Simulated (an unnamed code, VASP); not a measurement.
**MgS in VASP and in the unnamed code**

The input INCAR:

```
  ALGO = Normal
  EDIFF = 1E-6
  ENCUT = 520
  GGA = PE
  ISIF = 2
  ISMEAR = -1
  LASPH = True
  LCHARG = True
  LELF = True
  LREAL = False
  LVHAR = True
  LWAVE = False
  NBANDS = 16
  NELM = 60
  PREC = Accurate
  SIGMA = 0.02
```

Contents of KPOINTS:

```
k-points
0
Gamma
  12 12 4
```

POSCAR

```
MgS
1.0
    4.0286648135      0.0000000000      0.0000000000
   -2.0143324067      3.3591380220      0.0000000000
    0.0000000000      0.0000000000      6.4542161908
Mg S
2 2
Direct
    0.6669799942      0.3339599883      0.4991469684
    0.3330200058      0.6660400117      0.9991469684
    0.3277938626      0.6555877251      0.3758520316
    0.6722061374      0.3444122749      0.8758520316
```

Input for the unnamed code:

```yaml
crystal:
  lattice:
    - [4.0286648135, 0.0, 0.0]
    - [-2.0143324067, 3.359138022, 0.0]
    - [0.0, 0.0, 6.4542161908]
  atoms:
    - { symbol: Mg, position: [0.6669799942, 0.3339599883, 0.4991469684] }
    - { symbol: Mg, position: [0.3330200058, 0.6660400117, 0.9991469684] }
    - { symbol: S, position: [0.3277938626, 0.6555877251, 0.3758520316] }
    - { symbol: S, position: [0.6722061374, 0.3444122749, 0.8758520316] }
kpoints:
  mp_grid: { grid: [12, 12, 4] }
  band_path:
    path:
      - [0.0, 0.0, 0.0]
      - [0.5, 0.0, 0.0]
      - [0.3333333333, 0.3333333333, 0.0]
      - [0.0, 0.0, 0.5]
      - [0.5, 0.0, 0.5]
      - [0.3333333333, 0.3333333333, 0.5]
    npoints: 1
hamiltonian:
  xc: pbe
scf:
  occupations: { method: fermi_dirac, width: 0.02 }
  n_extra_bands: 5
output:
  forces: true
  stress: true
  eigenvalues: true
```

Change from the starting cell: uniaxial_y strain -3.7%.

Alike in both runs: task single point; functional PBE; k mesh 12 × 12 × 4; occupations fermi-dirac, width 0.02 eV; no spin polarisation.

|  | VASP | unnamed code |
| --- | --- | --- |
| version | VASP 6.6.1 | unnamed code |
| potentials or method | VASP PAW PBE potentials, release 64 (Mg, S) | plane waves, PAW |
| plane-wave cutoff (eV) | 520 | 420 |
| valence electrons in the cell | 16 | 32 |

```csv
,VASP,unnamed code,unnamed code less VASP
gap on the k mesh at the Fermi level (eV),3.64,3.65,+0.007
pressure (GPa),3.3,3.5,+0.15
"traceless stress, the component that is largest in VASP (GPa)",0.98,0.97,-0.005
rms of the force components (eV/Å),0.003,0.004,+0.0001
```

Atom by atom the forces differ by 0.000 eV/Å (rms over components). VASP's potentials hold 16 valence electrons a cell and the unnamed code's 32, so a difference there can come from the potentials and not from the codes.

Run times:

|  | VASP | unnamed code |
| --- | --- | --- |
| wall time | not given | 3 s |
| run on | 1 core | 4 threads |
| processor | Intel Xeon Platinum 8488C (Sapphire Rapids) | Intel Xeon 6975P-C (Granite Rapids) |
| launch command | `mpirun -np 1 vasp_std > vasp.out` | `dft run input.yaml --threads 4 --pin off --max-ram 4608MiB --backend cpu --events-out ev --progress --plain --runs-dir out` |

Each time is that of a single run on a host shared with other jobs, which can slow it. A run may also have computed things that aren't shown. The unnamed code was a development build. These times show the scale of the cost.
